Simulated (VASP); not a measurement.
# TiSeS: single point with LDA

The system is TiSeS.

```
Ti Se S
1.0
     3.48827   -0.05232   -0.05232
    -1.78945    3.04709   -0.01915
    -0.09273   -0.09273    6.18189
Ti Se S
1 1 1
Direct
  0.33333 0.66667 0.98598
  0.66667 0.33333 0.24321
  0.00000 0.00000 0.77081
```

```json
{
 "Program": "VASP 6.6.1",
 "Task": "single point",
 "Functional": "LDA",
 "Potentials or basis": "VASP PAW LDA potentials, release 64 (Ti_sv, Se, S)",
 "Cutoff": "500 eV",
 "k mesh": "6 × 6 × 3",
 "Occupations": "gaussian, width 0.02 eV",
 "Spin": "no spin polarisation"
}
```

* Pressure: -5.0 GPa
* Largest force: 0.381 eV/Å
* Band gap on the k mesh: zero (bands 12 and 13 overlap by 0.34 eV)

Forces in eV/Å, atoms in the order of the input:
```
Ti  -0.024  0.020 -0.214
Se   0.168  0.230 -0.036
S   -0.144 -0.250  0.250
```

Stress tensor (GPa, compression positive):
```
-6.50  1.06  1.23
 1.06 -5.43  1.83
 1.23  1.83 -2.98
```

Levels at points of the mesh, in eV from the Fermi level:
| k point | band 10 | band 11 | band 12 | band 13 | band 14 | band 15 |
| --- | --- | --- | --- | --- | --- | --- |
| (0.00, 0.00, 0.00) | -0.48 | 0.16 | 0.26 | 0.41 | 0.42 | 0.83 |
| (0.50, 0.00, 0.00) | -2.91 | -2.24 | -1.51 | 0.14 | 1.31 | 1.69 |
| (0.00, 0.50, 0.00) | -2.64 | -2.43 | -1.32 | 0.04 | 1.23 | 1.66 |
| (0.50, 0.50, 0.00) | -2.59 | -2.45 | -1.15 | 0.09 | 1.24 | 1.61 |

It took 66 s on 1 thread of Intel(R) Xeon(R) Processor (Emerald Rapids), with other jobs on the host, peak memory 0.21 GiB.

Caveat: the cell stands under tension.
